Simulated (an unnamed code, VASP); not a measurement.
**One calculation of NiO, two programs**

```
CELL_PARAMETERS angstrom
0.00000 2.09131 2.09131
2.09131 0.00000 2.09131
2.09131 2.09131 0.00000
ATOMIC_POSITIONS crystal
Ni 0.00000 0.00000 0.00000
O 0.50000 0.50000 0.50000
```

Alike in both runs: task single point; functional PBE; dispersion D4; k mesh 10 × 10 × 10; occupations gaussian, width 0.05 eV; collinear spin; Hubbard terms Ni d U = 6.2 eV.

|  | VASP | unnamed code |
| --- | --- | --- |
| version | VASP 6.6.1 | unnamed code |
| potentials or method | VASP PAW PBE potentials, release 64 (Ni, O) | scalar-relativistic, plane waves, PAW |
| plane-wave cutoff (eV) | 600 | 420 |
| valence electrons in the cell | 16 | 24 |

The unnamed code gave:

- gap on the k mesh at the Fermi level (eV): 2.24
- least direct gap on the mesh (eV): 2.89
- pressure (GPa): 8.2
- net moment per atom (μB): 1.00
- size of the moment on the site where the two differ most (μB): 1.72

Problem. Which values does VASP return?

Solution. gap on the k mesh at the Fermi level (eV): 2.53; least direct gap on the mesh (eV): 3.17; pressure (GPa): -2.7; net moment per atom (μB): 1.00; size of the moment on the site where the two differ most (μB): 1.82.

Site moments also hang on the region over which each program counts them. The programs project onto different local orbitals, so the same U acts differently, and such runs can settle in different states. VASP's potentials hold 16 valence electrons a cell and the unnamed code's 24, so a difference there can come from the potentials and not from the codes. The unnamed code's warnings: dispersion switch in reach, stability check not made.

Cost of the runs:

|  | VASP | unnamed code |
| --- | --- | --- |
| wall time | not given | 1.1 s |
| run on | 1 core | 4 threads |
| processor | Intel Xeon 8259CL | Arm Neoverse V1 |
| launch command | `mpirun -np 1 vasp_std > vasp.out` | `dft run input.yaml --threads 4 --pin off --max-ram 8192MiB --backend cpu --events-out ev --progress --plain --runs-dir out` |

Each time is that of a single run on a host shared with other jobs, which can slow it. A time includes anything else that the run computed. The unnamed code was a development build.
